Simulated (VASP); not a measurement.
# Cd (Fm-3m) in VASP: further runs, part 2 of 2

VASP 6.6.1.

## Step 3: Electric field gradients, PBE (24.13 Å³/atom)

This run uses another cell than the first one, of 24.13 Å³/atom.

INCAR reads:

```
PREC = Accurate
ENCUT = 520
EDIFF = 1E-8
ISMEAR = -1
SIGMA = 0.03
LREAL = False
LASPH = True
NELM = 100
ALGO = Normal
ISIF = 2
LWAVE = False
LCHARG = False
GGA = PE
LEFG = True
NBANDS = 12
```

KPOINTS reads:

```
regular mesh
0
Gamma
  14 14 14
```

POSCAR reads:

```
Cd
1.0
    0.0000000000      2.2936440592      2.2936440592
    2.2936440592      0.0000000000      2.2936440592
    2.2936440592      2.2936440592      0.0000000000
Cd
1
Direct
    0.0000000000      0.0000000000      0.0000000000
```

Potentials or basis: VASP PAW PBE potentials, release 64 (Cd).

Launch:

```
> cat potpaw_PBE.64/Cd/POTCAR > POTCAR
> mpirun -np 1 vasp_std > vasp.out
```

OUTCAR:

```text
PREC = Accurate
   ENCUT = 520
   EDIFF = 1E-8
   ISMEAR = -1
   LREAL = False
   LASPH = True
   NELM = 100
   ISIF = 2
   GGA = PE

 ion  position               nearest neighbor table
   1  0.000  0.000  0.000-

  LATTYP: Found a face centered cubic cell.
 ALAT       =     4.5872881184

  Lattice vectors:

 A1 = (   0.0000000000,   2.2936440592,   2.2936440592)
 A2 = (   2.2936440592,   0.0000000000,   2.2936440592)
 A3 = (   2.2936440592,   2.2936440592,   0.0000000000)

Analysis of symmetry for initial positions (statically):
=====================================================================
 Subroutine PRICEL returns:
 Original cell was already a primitive cell.

 Routine SETGRP: Setting up the symmetry group for a
 face centered cubic supercell.

 Subroutine GETGRP returns: Found 48 space group operations
 (whereof 48 operations were pure point group operations)
 out of a pool of 48 trial point group operations.

The static configuration has the point symmetry O_h .

Analysis of symmetry for dynamics (positions and initial velocities):
=====================================================================
 Subroutine PRICEL returns:
 Original cell was already a primitive cell.

 Routine SETGRP: Setting up the symmetry group for a
 face centered cubic supercell.

 Subroutine GETGRP returns: Found 48 space group operations
 (whereof 48 operations were pure point group operations)
 out of a pool of 48 trial point group operations.

[... 160 lines left out ...]
      7      15.6770      0.00000
      8      16.1039      0.00000
      9      16.1039      0.00000
     10      16.1039      0.00000
     11      19.3491      0.00000
     12      19.3491      0.00000
[... 331 lines left out ...]
 k-point    24 :       0.2857    0.1429    0.0000
  band No.  band energies     occupation
      1      -6.9229      2.00000
      2      -6.6445      2.00000
      3      -6.5502      2.00000
      4      -6.5192      2.00000
      5      -6.2322      2.00000
      6      -4.0155      2.00000
      7       8.7244      0.00000
      8      12.1815      0.00000
      9      13.6204      0.00000
     10      14.2916      0.00000
     11      17.0727      0.00000
     12      21.3150      0.00000

 [... further k-points ...]

------------------------ aborting loop because EDIFF is reached ----------------------------------------

  FORCE on cell =-STRESS in cart. coord.  units (eV):
  Direction    XX          YY          ZZ          XY          YZ          ZX
  --------------------------------------------------------------------------------------
  -------------------------------------------------------------------------------------
  Total       -0.2958040     -0.2958040     -0.2958040     -0.0000000     -0.0000000      0.0000000
  in kB      -19.6384233    -19.6384233    -19.6384233     -0.0000000     -0.0000000      0.0000000
  external PRESSURE =     -19.6384233 kB  Pullay stress =       0.0000000 kB

 VOLUME and BASIS-vectors are now :
 -----------------------------------------------------------------------------
  energy-cutoff  :      520.00
  volume of cell :       24.13
      direct lattice vectors                 reciprocal lattice vectors
     0.000000000  2.293644059  2.293644059    -0.217993720  0.217993720  0.217993720
     2.293644059  0.000000000  2.293644059     0.217993720 -0.217993720  0.217993720
     2.293644059  2.293644059  0.000000000     0.217993720  0.217993720 -0.217993720

 POSITION                                       TOTAL-FORCE (eV/Angst)
 -----------------------------------------------------------------------------------
      0.00000      0.00000      0.00000         0.000000      0.000000      0.000000
 -----------------------------------------------------------------------------------
    total drift:                               -0.000000     -0.000000     -0.000000

  FREE ENERGIE OF THE ION-ELECTRON SYSTEM (eV)
  ---------------------------------------------------
  free  energy   TOTEN  =        -0.7392335986 eV

  energy  without entropy=       -0.7386892623  energy(sigma->0) =       -0.73896143

 Electric field gradients (V/A^2)
---------------------------------------------------------------------
 ion       V_xx      V_yy      V_zz      V_xy      V_xz      V_yz
---------------------------------------------------------------------
   1      -0.000    -0.000    -0.000    -0.002    -0.002    -0.002
---------------------------------------------------------------------

 Electric field gradients after diagonalization (V/A^2)
 (convention: |V_zz| > |V_xx| > |V_yy|)
----------------------------------------------------------------------
 ion       V_xx      V_yy      V_zz     asymmetry (V_yy - V_xx)/ V_zz
----------------------------------------------------------------------
   1       0.002     0.002    -0.003       0.000
----------------------------------------------------------------------

           NMR quadrupolar parameters

 Cq : quadrupolar parameter    Cq=e*Q*V_zz/h
 eta: asymmetry parameters     (V_yy - V_xx)/ V_zz
 Q  : nuclear electric quadrupole moment in mb (millibarn)
----------------------------------------------------------------------
 ion       Cq(MHz)       eta       Q (mb)
----------------------------------------------------------------------
   1      -0.000       0.000       1.000
----------------------------------------------------------------------
```

OSZICAR:

```text
N       E                     dE             d eps       ncg     rms          rms(c)
DAV:   1     0.730735588524E+02    0.73074E+02   -0.69190E+03  2608   0.979E+02
DAV:   2     0.617772192592E+00   -0.72456E+02   -0.68451E+02  2708   0.238E+02
DAV:   3    -0.771032056686E+00   -0.13888E+01   -0.13882E+01  2940   0.370E+01
DAV:   4    -0.772853470098E+00   -0.18214E-02   -0.18213E-02  2864   0.131E+00
DAV:   5    -0.772858112771E+00   -0.46427E-05   -0.46425E-05  2988   0.666E-02    0.236E+00
DAV:   6    -0.739456313646E+00    0.33402E-01   -0.95294E-02  3012   0.377E+00    0.200E+00
DAV:   7    -0.738710920313E+00    0.74539E-03   -0.90108E-03  2920   0.951E-01    0.103E+00
DAV:   8    -0.739190674065E+00   -0.47975E-03   -0.14401E-03  2684   0.493E-01    0.595E-02
DAV:   9    -0.739230122913E+00   -0.39449E-04   -0.20347E-05  2952   0.426E-02    0.873E-03
DAV:  10    -0.739233717993E+00   -0.35951E-05   -0.28837E-06  2696   0.182E-02    0.125E-03
DAV:  11    -0.739233624190E+00    0.93803E-07   -0.16466E-08  2992   0.114E-03    0.631E-04
DAV:  12    -0.739233591112E+00    0.33078E-07   -0.30790E-09  1580   0.669E-04    0.405E-05
DAV:  13    -0.739233598630E+00   -0.75179E-08   -0.52340E-11  1516   0.678E-05
   1 F= -.73923360E+00 E0= -.73896143E+00  d E =-.544336E-03
```

Wall time 37 s (1 thread of AMD EPYC 7R13, shared host); peak memory 0.13 GiB.

What came out:

```yaml
Free_energy: -0.7392 eV
Pressure: -2.0 GPa
Band_gap_on_the_k_mesh: zero (bands 6 and 7 overlap by 2.87 eV)
Largest_electric_field_gradient_by_atom: under 0.05 V/Å² on every atom
```

## Step 4: Electric field gradients, PBE (24.13 Å³/atom)

This run uses another cell than the first one, of 24.13 Å³/atom.

INCAR reads:

```
SYSTEM = Cd
PREC = Accurate
ENCUT = 520
EDIFF = 1E-8
ISMEAR = -1
SIGMA = 0.03
LREAL = .FALSE.
LASPH = .TRUE.
NELM = 60
ALGO = Normal
ISIF = 2
LWAVE = .FALSE.
LCHARG = .FALSE.
GGA = PE
LEFG = .TRUE.
NBANDS = 12
```

KPOINTS reads:

```
regular mesh
0
G
  14 14 14
  0 0 0
```

POSCAR is that of step 3.

Potentials or basis: VASP PAW PBE potentials, release 64 (Cd).

Launch:

```
> cat potpaw_PBE.64/Cd/POTCAR > POTCAR
> mpirun -np 1 vasp_std > vasp.out
```

OUTCAR:

```text
SYSTEM = Cd
   PREC = Accurate
   ENCUT = 520
   EDIFF = 1E-8
   ISMEAR = -1
   LREAL = .FALSE.
   LASPH = .TRUE.
   NELM = 60
   ISIF = 2
   GGA = PE

 ion  position               nearest neighbor table
   1  0.000  0.000  0.000-

  LATTYP: Found a face centered cubic cell.
 ALAT       =     4.5872881184

  Lattice vectors:

 A1 = (   0.0000000000,   2.2936440592,   2.2936440592)
 A2 = (   2.2936440592,   0.0000000000,   2.2936440592)
 A3 = (   2.2936440592,   2.2936440592,   0.0000000000)

[... 563 lines left out ...]
    total drift:                               -0.000000     -0.000000     -0.000000

  FREE ENERGIE OF THE ION-ELECTRON SYSTEM (eV)
  ---------------------------------------------------
  free  energy   TOTEN  =        -0.7392335986 eV

  energy  without entropy=       -0.7386892623  energy(sigma->0) =       -0.73896143

 Electric field gradients (V/A^2)
---------------------------------------------------------------------
 ion       V_xx      V_yy      V_zz      V_xy      V_xz      V_yz
---------------------------------------------------------------------
   1      -0.000    -0.000    -0.000    -0.002    -0.002    -0.002
---------------------------------------------------------------------

 Electric field gradients after diagonalization (V/A^2)
 (convention: |V_zz| > |V_xx| > |V_yy|)
----------------------------------------------------------------------
 ion       V_xx      V_yy      V_zz     asymmetry (V_yy - V_xx)/ V_zz
----------------------------------------------------------------------
   1       0.002     0.002    -0.003       0.000
----------------------------------------------------------------------

           NMR quadrupolar parameters

 Cq : quadrupolar parameter    Cq=e*Q*V_zz/h
 eta: asymmetry parameters     (V_yy - V_xx)/ V_zz
 Q  : nuclear electric quadrupole moment in mb (millibarn)
----------------------------------------------------------------------
 ion       Cq(MHz)       eta       Q (mb)
----------------------------------------------------------------------
   1      -0.000       0.000       1.000
----------------------------------------------------------------------
```

stdout:

```text
POSCAR found type information on POSCAR Cd
 POSCAR found :  1 types and       1 ions
 scaLAPACK will be used
 LDA part: xc-table for (Slater+PW92), standard interpolation
 POSCAR, INCAR and KPOINTS ok, starting setup
 FFT: planning ... GRIDC
 FFT: planning ... GRID_SOFT
 FFT: planning ... GRID
 WAVECAR not read
 entering main loop
ion   1
```

It took 39 s on 1 thread of AMD EPYC 7R13, shared host; peak memory 0.13 GiB.

Results:

```yaml
Free_energy: -0.7392 eV
Pressure: -2.0 GPa
Band_gap_on_the_k_mesh: zero (bands 6 and 7 overlap by 2.87 eV)
Largest_electric_field_gradient_by_atom: under 0.05 V/Å² on every atom
```

## Step 5: Single point, PBE

This run uses another cell than the first one, of 22.77 Å³/atom.

POSCAR reads:

```
Cd
1.0
    0.0000000000      2.2495245340      2.2495245340
    2.2495245340      0.0000000000      2.2495245340
    2.2495245340      2.2495245340      0.0000000000
Cd
1
Direct
    0.0000000000      0.0000000000      0.0000000000
```

INCAR.step1 reads:

```
SYSTEM = Cd
PREC = Accurate
ENCUT = 520
EDIFF = 1E-6
ISMEAR = -1
SIGMA = 0.03
LREAL = .FALSE.
LASPH = .TRUE.
NELM = 60
ALGO = Normal
ISIF = 2
LWAVE = .FALSE.
LCHARG = .TRUE.
GGA = PE
NBANDS = 12
```

KPOINTS.step1 reads:

```
Automatic mesh
0
G
  14 14 14
  0 0 0
```

INCAR.step2 reads:

```
SYSTEM = Cd
PREC = Accurate
ENCUT = 520
EDIFF = 1E-6
ISMEAR = -5
SIGMA = 0.03
LREAL = .FALSE.
LASPH = .TRUE.
NELM = 60
ALGO = Normal
ISIF = 2
LWAVE = .FALSE.
LCHARG = .FALSE.
GGA = PE
LORBIT = 11
NEDOS = 1001
ICHARG = 11
```

KPOINTS.step2 reads:

```
Automatic mesh
0
G
  21 21 21
  0 0 0
```

Launch:

```
> cat potpaw_PBE.64/Cd/POTCAR > POTCAR
> cp INCAR.step1 INCAR
> cp KPOINTS.step1 KPOINTS
> mpirun -np 1 vasp_std > vasp.out
> cp INCAR.step2 INCAR
> cp KPOINTS.step2 KPOINTS
> mpirun -np 1 vasp_std > vasp.out
```

Wall time 78 s (1 thread of AMD EPYC 7R13, shared host); peak memory 0.16 GiB.

The run converged. Its results:

```yaml
Valence_electrons_inside_the_program's_atomic_spheres: Cd 10.29
```

Levels at points of the mesh, in eV from the Fermi level:
```tsv
k point	band 4	band 5	band 6	band 7	band 8	band 9
(0.00, 0.00, 0.00)	-8.59	-8.59	-8.45	13.77	14.56	14.56
```

## Step 6: Summary

| task | cell | k mesh for the DOS | occupations for the DOS | gap on the mesh (eV) | pressure (GPa) |
| --- | --- | --- | --- | --- | --- |
| electric field gradients | a = 3.213 Å, angles 60.0°, 1 atom | - | - | none | -1.0 |
| electric field gradients | a = 3.244 Å, angles 60.0°, 1 atom | - | - | none | -2.0 |
| single point | a = 3.181 Å, angles 60.0°, 1 atom | 21 × 21 × 21 | tetrahedron | - | - |

Alike in all rows: level PBE; potentials or basis VASP PAW PBE potentials, release 64 (Cd); no spin polarisation; k mesh 14 × 14 × 14; cutoff (eV) 520; smearing fermi-dirac 0.03 eV.

Total energies depend on the potentials used, so only differences within one code and one set of settings carry meaning.
